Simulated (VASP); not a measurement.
# ScSiF4 (I4_1/amd) in VASP: single point with r2SCAN

Aim: the single point of ScSiF4 with r2SCAN.

All numbers are computed with VASP 6.6.1; they aren't measurements. Logs are shortened: lines on timing, memory, paths and dates and some standing lists are left out, and cuts for length are marked.

### Step 1. The cell of the first run

It takes space group I4_1/amd (No. 141, tetragonal). Conventional cell: a = 6.857 Å, b = 6.857 Å, c = 6.222 Å, α = 90.00°, β = 90.00°, γ = 90.00°. Within 2.9 Å of Sc (site symmetry -4m2) lie 8 F at 2.21 to 2.36 Å. Si (site symmetry -4m2) has 4 F at 1.69 Å within 2.2 Å. Within 2.4 Å of F (site symmetry m) lie 1 Si at 1.69 Å and 2 Sc at 2.21 to 2.36 Å.

### Step 2. Single point, r2SCAN

The input, POSCAR:

```
ScSiF4
1.0
   -3.4287360000      3.4287360000      3.1108770000
    3.4287360000     -3.4287360000      3.1108770000
    3.4287360000      3.4287360000     -3.1108770000
Sc Si F
2 2 8
Direct
    0.8750000000      0.1250000000      0.7500000000
    0.1250000000      0.8750000000      0.2500000000
    0.3750000000      0.6250000000      0.7500000000
    0.6250000000      0.3750000000      0.2500000000
    0.2603000000      0.1948000000      0.0655000000
    0.1948000000      0.6293000000      0.9345000000
    0.6293000000      0.1948000000      0.4345000000
    0.1948000000      0.2603000000      0.5655000000
    0.7397000000      0.8052000000      0.9345000000
    0.8052000000      0.7397000000      0.4345000000
    0.3707000000      0.8052000000      0.5655000000
    0.8052000000      0.3707000000      0.0655000000
```

The input, INCAR.step1:

```
SYSTEM = ScSiF4
  ALGO = Normal
  EDIFF = 1E-4
  ENCUT = 520
  GGA = PE
  ISMEAR = -1
  LASPH = .TRUE.
  LCHARG = .FALSE.
  LREAL = .FALSE.
  LWAVE = .TRUE.
  NBANDS = 55
  NELM = 100
  PREC = Accurate
  SIGMA = 0.1
```

The input, INCAR.step2:

```
SYSTEM = ScSiF4
  ALGO = Normal
  EDIFF = 1E-7
  ENCUT = 520
  ISIF = 2
  ISMEAR = -1
  ISTART = 1
  LASPH = .TRUE.
  LCHARG = .TRUE.
  LELF = .TRUE.
  LMIXTAU = .TRUE.
  LREAL = .FALSE.
  LVHAR = .TRUE.
  LWAVE = .FALSE.
  METAGGA = R2SCAN
  NBANDS = 55
  NELM = 100
  PREC = Accurate
  SIGMA = 0.1
```

The input, KPOINTS:

```
k-points
0
G
  7 7 7
  0 0 0
```

Potentials or basis: VASP PAW PBE potentials, release 64 (Sc_sv, Si, F).

The run is started by

```bash
$ cat potpaw_PBE.64/Sc_sv/POTCAR potpaw_PBE.64/Si/POTCAR potpaw_PBE.64/F/POTCAR > POTCAR
$ cp INCAR.step1 INCAR
$ mpirun -np 1 vasp_std > vasp.out
$ cp INCAR.step2 INCAR
$ mpirun -np 1 vasp_std > vasp.out
```

OUTCAR:

```text
SYSTEM = ScSiF4
   EDIFF = 1E-7
   ENCUT = 520
   ISIF = 2
   ISMEAR = -1
   ISTART = 1
   LASPH = .TRUE.
   LREAL = .FALSE.
   METAGGA = R2SCAN
   NELM = 100
   PREC = Accurate

 ion  position               nearest neighbor table
   1  0.875  0.125  0.750-   5 2.21   7 2.21  10 2.21  12 2.21   9 2.36   6 2.36   8 2.36  11 2.36
                             3 3.11   3 3.11
   2  0.125  0.875  0.250-   6 2.21   8 2.21   9 2.21  11 2.21   7 2.36  10 2.36   5 2.36  12 2.36
                             4 3.11   4 3.11
   3  0.375  0.625  0.750-   6 1.69   8 1.69   9 1.69  11 1.69   1 3.11   1 3.11
   4  0.625  0.375  0.250-   5 1.69   7 1.69  10 1.69  12 1.69   2 3.11   2 3.11
   5  0.260  0.195  0.066-   4 1.69   1 2.21   2 2.36
   6  0.195  0.629  0.934-   3 1.69   2 2.21   1 2.36
   7  0.629  0.195  0.434-   4 1.69   1 2.21   2 2.36
   8  0.195  0.260  0.566-   3 1.69   2 2.21   1 2.36
   9  0.740  0.805  0.934-   3 1.69   2 2.21   1 2.36
  10  0.805  0.740  0.434-   4 1.69   1 2.21   2 2.36
  11  0.371  0.805  0.566-   3 1.69   2 2.21   1 2.36
  12  0.805  0.371  0.066-   4 1.69   1 2.21   2 2.36

  LATTYP: Found a body centered tetragonal cell.
 ALAT       =     6.8574720000
 C/A-ratio  =     0.9072955748

  Lattice vectors:

 A1 = (  -3.4287360000,   3.4287360000,   3.1108770000)
 A2 = (   3.4287360000,  -3.4287360000,   3.1108770000)
 A3 = (   3.4287360000,   3.4287360000,  -3.1108770000)

Analysis of symmetry for initial positions (statically):
=====================================================================
 Subroutine PRICEL returns:
 Original cell was already a primitive cell.

 Routine SETGRP: Setting up the symmetry group for a
 body centered tetragonal supercell.

 Subroutine GETGRP returns: Found 16 space group operations
 (whereof  4 operations were pure point group operations)
 out of a pool of 16 trial point group operations.

The static configuration has the point symmetry C_2h.
 The point group associated with its full space group is D_4h.

Analysis of symmetry for dynamics (positions and initial velocities):
=====================================================================
 Subroutine PRICEL returns:
 Original cell was already a primitive cell.

 Routine SETGRP: Setting up the symmetry group for a
 body centered tetragonal supercell.

 Subroutine GETGRP returns: Found 16 space group operations
 (whereof  4 operations were pure point group operations)
 out of a pool of 16 trial point group operations.

The dynamic configuration has the point symmetry C_2h.
 The point group associated with its full space group is D_4h.

 Subroutine INISYM returns: Found 16 space group operations
 (whereof  4 operations are pure point group operations),
 and found     1 'primitive' translations

----------------------------------------------------------------------------------------

                                     Primitive cell

  volume of cell :     146.2887

  direct lattice vectors                    reciprocal lattice vectors
    -3.428736000  3.428736000  3.110877000     0.000000000  0.145826334  0.160726380
     3.428736000 -3.428736000  3.110877000     0.145826334  0.000000000  0.160726380
     3.428736000  3.428736000 -3.110877000     0.145826334  0.145826334  0.000000000

  length of vectors
     5.761077749  5.761077749  5.761077749     0.217021402  0.217021402  0.206229579

  position of ions in fractional coordinates (direct lattice)
     0.875000000  0.125000000  0.750000000
     0.125000000  0.875000000  0.250000000
     0.375000000  0.625000000  0.750000000
     0.625000000  0.375000000  0.250000000
     0.260300000  0.194800000  0.065500000
     0.194800000  0.629300000  0.934500000
     0.629300000  0.194800000  0.434500000
     0.194800000  0.260300000  0.565500000
     0.739700000  0.805200000  0.934500000
     0.805200000  0.739700000  0.434500000
     0.370700000  0.805200000  0.565500000
     0.805200000  0.370700000  0.065500000

  ion indices of the primitive-cell ions
   primitive index   ion index
                 1           1
                 2           2
                 3           3
                 4           4
                 5           5
                 6           6
                 7           7
                 8           8
                 9           9
                10          10
                11          11
                12          12

----------------------------------------------------------------------------------------

 KPOINTS: k-points

Automatic generation of k-mesh.
 Grid dimensions read from file:
 generate k-points for:    7    7    7

 Generating k-lattice:

  Cartesian coordinates                     Fractional coordinates (reciprocal lattice)
     0.000000000  0.020832333  0.022960911     0.142857143  0.000000000  0.000000000
     0.020832333  0.000000000  0.022960911     0.000000000  0.142857143  0.000000000
     0.020832333  0.020832333  0.000000000     0.000000000  0.000000000  0.142857143

  Length of vectors
     0.031003057  0.031003057  0.029461368

  Shift w.r.t. Gamma in fractional coordinates (k-lattice)
     0.000000000  0.000000000  0.000000000

 Subroutine IBZKPT returns following result:
 ===========================================

 Found     40 irreducible k-points:

 Following reciprocal coordinates:
            Coordinates               Weight
  0.000000  0.000000  0.000000      1.000000
  0.142857 -0.000000  0.000000      8.000000
  0.285714 -0.000000  0.000000      8.000000
  0.428571  0.000000  0.000000      8.000000
  0.142857  0.142857  0.000000      8.000000
  0.285714  0.142857 -0.000000     16.000000
[... 16 lines left out ...]
 -0.142857  0.285714  0.142857      8.000000
 -0.428571  0.428571  0.142857      8.000000
 [... further k-points ...]
   k-points           NKPTS =     40   k-points in BZ     NKDIM =     40   number of bands    NBANDS=     55
   number of dos      NEDOS =    301   number of ions     NIONS =     12
   total plane-waves  NPLWV = 110592
   dimension x,y,z NGX =    48 NGY =   48 NGZ =   48
   dimension x,y,z NGXF=    96 NGYF=   96 NGZF=   96
   ions per type =               2   2   8
   NGX,Y,Z   is equivalent  to a cutoff of  13.85, 13.85, 13.85 a.u.
   NGXF,Y,Z  is equivalent  to a cutoff of  27.70, 27.70, 27.70 a.u.
 SYSTEM =  ScSiF4
   PREC   = accura    normal or accurate (medium, high low for compatibility)
   ISTART =      1    job   : 0-new  1-cont  2-samecut
   ICHARG =      0    charge: 1-file 2-atom 10-const
   ISPIN  =      1    spin polarized calculation?
   LNONCOLLINEAR =      F non collinear calculations
   LSORBIT =      F    spin-orbit coupling
   LASPH  =      T    aspherical Exc in radial PAW
   ENCUT  =  520.0 eV  38.22 Ry    6.18 a.u.  10.71 10.71 10.71*2*pi/ulx,y,z
   NELM   =    100;   NELMIN=  2; NELMDL=  0     # of ELM steps
   EDIFF  = 0.1E-06   stopping-criterion for ELM
   LREAL  =      F    real-space projection
   EDIFFG = 0.1E-05   stopping-criterion for IOM
   NSW    =      0    number of steps for IOM
   IBRION =     -1    ionic relax: 0-MD 1-quasi-New 2-CG
   NFREE  =      0    steps in history (QN), initial steepest desc. (CG)
   ISIF   =      2    stress and relaxation
   ISYM   =      2    0-nonsym 1-usesym 2-fastsym
   POTIM  = 0.5000    time-step for ionic-motion
   TEBEG  =    0.0;   TEEND  =   0.0 temperature during run
   PSTRESS=    0.0 pullay stress
   NELECT =      86.0000    total number of electrons
   NUPDOWN=      -1.0000    fix difference up-down
   EMIN   =  10.00;   EMAX   =-10.00  energy-range for DOS
   EFERMI =   0.00;   METHOD = LEGACY
   ISMEAR =    -1;   SIGMA  =   0.10  broadening in eV -4-tet -1-fermi 0-gaus
   EFERMI_NEDOS =   21; number of points for ismear=-14 and -15
   IALGO  =     38    algorithm
   IMIX   =      4    mixing-type and parameters
     AMIX     =   0.40;   BMIX     =  1.00
     AMIX_MAG =   1.60;   BMIX_MAG =  1.00
  volume/ion in A,a.u.               =      12.19        82.27
  Fermi-wavevector in a.u.,A,eV,Ry     =   1.371421  2.591609 25.589763  1.880794
  Thomas-Fermi vector in A             =   2.497119
   LORBIT       =      0    0 simple, 1 ext, 2 COOP (PROOUT), +10 PAW based schemes
   METAGGA = R2SCAN    functional components
   LHFCALC =     F    Hartree Fock is set to
   AEXX    =    0.0000 exact exchange contribution
   IVDW    =     0    specifies the selected vdW correction
   LEPSILON=     F    determine dielectric tensor
   LRPA    =     F    only Hartree local field effects (RPA)
 non-spin polarized calculation
  energy-cutoff  :      520.00
  volume of cell :      146.29
 maximum number of plane-waves:      3964
 NGX is ok and might be reduce to    48

 number of electron      85.9999994 magnetization

 Free energy of the ion-electron system (eV)
  ---------------------------------------------------
  ext. energy  EPLUGINS =         0.00000000
  ---------------------------------------------------
  free energy    TOTEN  =       -89.53948045 eV

  energy without entropy =      -89.15586719  energy(sigma->0) =      -89.34767382

 E-fermi :   7.7230     XC(G=0): -10.6741

 val. band max:        7.7208129966   @ k =  -0.2857  -0.4286   0.1429
 cond. band min:       7.7236773420   @ k =   0.1429   0.1429   0.0000
 fundamental gap:      0.0028643454
 Fermi energy:         7.7230063404

 k-point     1 :       0.0000    0.0000    0.0000
  band No.  band energies     occupation
      1     -46.1067      2.00000
      2     -46.0948      2.00000
      3     -24.5924      2.00000
      4     -24.5458      2.00000
      5     -24.5458      2.00000
      6     -24.2769      2.00000
[... 47 lines left out ...]
     54       9.6397      0.00000
     55      10.3339      0.00000

 k-point     2 :       0.1429   -0.0000    0.0000
  band No.  band energies     occupation
      1     -46.1062      2.00000
      2     -46.0952      2.00000
      3     -24.6582      2.00000
      4     -24.5469      2.00000
      5     -24.4994      2.00000
      6     -24.3540      2.00000
[... 47 lines left out ...]
     54       9.8798      0.00000
     55      10.1433      0.00000

 k-point     3 :       0.2857   -0.0000    0.0000
  band No.  band energies     occupation
      1     -46.1051      2.00000
      2     -46.0963      2.00000
      3     -24.7358      2.00000
      4     -24.5492      2.00000
      5     -24.5442      2.00000
      6     -24.3645      2.00000
[... 1152 lines left out ...]
 k-point    23 :      -0.1429    0.2857    0.1429
  band No.  band energies     occupation
      1     -46.1043      2.00000
      2     -46.0971      2.00000
      3     -24.6888      2.00000
      4     -24.5813      2.00000
      5     -24.5525      2.00000
      6     -24.3293      2.00000
[... 47 lines left out ...]
     54       9.6827      0.00000
     55      10.1563      0.00000

 k-point    24 :      -0.4286    0.4286    0.1429
  band No.  band energies     occupation
      1     -46.1019      2.00000
      2     -46.0995      2.00000
      3     -24.6554      2.00000
      4     -24.6329      2.00000
      5     -24.5397      2.00000
      6     -24.4507      2.00000
[... 47 lines left out ...]
     54       9.9072      0.00000
     55      10.5069      0.00000

 [... further k-points ...]

------------------------ aborting loop because EDIFF is reached ----------------------------------------

  FORCE on cell =-STRESS in cart. coord.  units (eV):
  Direction    XX          YY          ZZ          XY          YZ          ZX
  --------------------------------------------------------------------------------------
  -------------------------------------------------------------------------------------
  Total       16.7278039     16.7278039     32.1439841     -0.0000000     -0.0000000      0.0000000
  in kB      183.2055327    183.2055327    352.0459565     -0.0000000     -0.0000000      0.0000000
  external PRESSURE =     239.4856740 kB  Pullay stress =       0.0000000 kB

 VOLUME and BASIS-vectors are now :
 -----------------------------------------------------------------------------
  energy-cutoff  :      520.00
  volume of cell :      146.29
      direct lattice vectors                 reciprocal lattice vectors
    -3.428736000  3.428736000  3.110877000     0.000000000  0.145826334  0.160726380
     3.428736000 -3.428736000  3.110877000     0.145826334  0.000000000  0.160726380
     3.428736000  3.428736000 -3.110877000     0.145826334  0.145826334  0.000000000

 POSITION                                       TOTAL-FORCE (eV/Angst)
 -----------------------------------------------------------------------------------
      0.00000      5.14310      0.77772        -0.000000     -0.000000     -0.000000
      3.42874     -1.71437      2.33316        -0.000000     -0.000000     -0.000000
      3.42874      1.71437      0.77772        -0.000000     -0.000000     -0.000000
     -0.00000      1.71437      2.33316        -0.000000     -0.000000     -0.000000
     -0.00000      0.44916      1.21200        -0.000000     -1.960235     -2.436003
      4.69394      1.71437     -0.34344         1.960235      0.000000     -2.436003
      0.00000      2.97957      1.21200        -0.000000      1.960235     -2.436003
      2.16353      1.71437     -0.34344        -1.960235     -0.000000     -2.436003
      3.42874      2.97957      1.89888        -0.000000      1.960235      2.436003
      1.26520      1.71437      3.45432         1.960235     -0.000000      2.436003
      3.42874      0.44916      1.89888        -0.000000     -1.960235      2.436003
     -1.26520      1.71437      3.45432        -1.960235     -0.000000      2.436003
 -----------------------------------------------------------------------------------
    total drift:                               -0.000000     -0.000000      0.000000

  FREE ENERGIE OF THE ION-ELECTRON SYSTEM (eV)
  ---------------------------------------------------
  free  energy   TOTEN  =       -89.5394804522 eV

  energy  without entropy=      -89.1558671907  energy(sigma->0) =      -89.34767382
```

It took 36 min on 1 thread of Intel Xeon 8481C, shared host; peak memory 0.52 GiB.

What came out:

```
Free energy            : -89.5395 eV
Pressure               : 23.9 GPa
Largest force          : 3.127 eV/Å
Band gap on the k mesh : zero (bands 43 and 44 overlap by 0.15 eV)
```

Forces on the atoms (eV/Å):
```
Sc   0.000  0.000  0.000
Sc   0.000  0.000  0.000
Si   0.000  0.000  0.000
Si   0.000  0.000  0.000
F    0.000 -1.960 -2.436
F    1.960  0.000 -2.436
F    0.000  1.960 -2.436
F   -1.960  0.000 -2.436
F    0.000  1.960  2.436
F    1.960  0.000  2.436
F    0.000 -1.960  2.436
F   -1.960  0.000  2.436
```

Stress tensor (GPa, compression positive):
```
18.32  0.00  0.00
 0.00 18.32  0.00
 0.00  0.00 35.20
```

Levels at points of the mesh, in eV from the Fermi level:
```
           k point  band 41  band 42  band 43  band 44  band 45  band 46
(0.00, 0.00, 0.00)    -3.11    -0.24     0.04     0.30     0.30     0.37
```

Caveat: the stress differs along the axes, from 18 to 35 GPa; the PAW data sets were made with another functional, which shifts forces and pressure a little.
